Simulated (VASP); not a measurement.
Crystal: AlAs.

```
As Al
1.0
     0.00000    2.84914    2.84914
     2.84914    0.00000    2.84914
     2.84914    2.84914    0.00000
As Al
1 1
Direct
  0.75000 0.75000 0.75000
  0.00000 0.00000 0.00000
```

Base run:

| Property | Result |
| --- | --- |
| Program | VASP 6.6.1 |
| Functional | BLYP |
| Potentials or basis | VASP PAW PBE potentials, release 64 (As, Al) |
| Cutoff | 500 eV |
| k mesh | 8 × 8 × 8 |
| Occupations | fermi-dirac, width 0.05 eV |
| Spin | no spin polarisation |

Its results: band gap on the k mesh 1.72 eV, indirect (least direct gap 1.95 eV); pressure 3.8 GPa.

Problem. The run is repeated on the same cell with these changes: functional from BLYP to RPBE; dispersion from none to D4. What comes out?

Solution. Band gap on the k mesh 1.55 eV, indirect (least direct gap 2.04 eV); pressure -2.3 GPa.

Several settings changed at once, so the effect can't be laid on one alone.

Caveats: the PAW data sets were made with another functional, which shifts forces and pressure a little.

A k mesh can miss the band edges.

Wall-clock times with 2 atoms in the input: BLYP single point, 27 s on one MPI rank of Intel Xeon Platinum 8488C (Sapphire Rapids); RPBE+D4 single point, 34 s on one MPI rank of AMD EPYC 7R13. Launch command: `mpirun -np 1 vasp_std > vasp.out`. This isn't a like-for-like benchmark. The hosts were shared with other jobs, which can slow a run.
